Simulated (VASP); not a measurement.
# Nb: single point with PBEsol

System: Nb, a slab with vacuum.

```
Nb
1.0
     3.27062    0.00000    0.00000
     1.63531    2.31268    0.00000
     0.00000    0.00000   25.25072
Nb
5
Direct
  0.00000 0.00000 0.31682
  0.50000 0.00000 0.40841
  0.00000 0.00000 0.50000
  0.50000 0.00000 0.59159
  0.00000 0.00000 0.68318
```

```json
{"Program": "VASP 6.6.1", "Task": "single point", "Functional": "PBEsol", "Potentials or basis": "VASP PAW PBE potentials, release 64 (Nb_sv)", "Cutoff": "400 eV", "k mesh": "14 × 14 × 1", "Occupations": "methfessel-paxton, width 0.1 eV", "Spin": "no spin polarisation", "Dipole correction": "yes", "Further INCAR settings": "ALGO = Normal; EDIFF = 1e-06; NBANDS = 40; NELMDL = -8"}
```

| Item | Value |
| --- | --- |
| Largest force | 0.378 eV/Å |
| Band gap on the k mesh | zero (an odd number of electrons rules out a gap without spin polarisation) |

Forces in eV/Å, atoms in the order of the input:
```
Nb   0.000  0.000  0.378
Nb   0.000  0.000 -0.348
Nb   0.000  0.000  0.000
Nb   0.000  0.000  0.348
Nb   0.000  0.000 -0.378
```

Levels at points of the mesh, in eV from the Fermi level:
```csv
k point,band 30,band 31,band 32,band 33,band 34,band 35
"(0.00, 0.00, 0.00)",-0.35,-0.31,0.14,0.16,0.27,0.64
"(0.50, 0.00, 0.00)",-1.47,-0.05,0.36,1.03,1.59,2.37
"(0.00, 0.50, 0.00)",-0.54,-0.07,0.93,1.86,1.91,1.95
```

Wall time 15 min on 1 thread of Oxide Virtual Turin-like Processor, on a shared host, peak memory 0.35 GiB.

Caveat: the PAW data sets were made with another functional, which shifts forces and pressure a little.
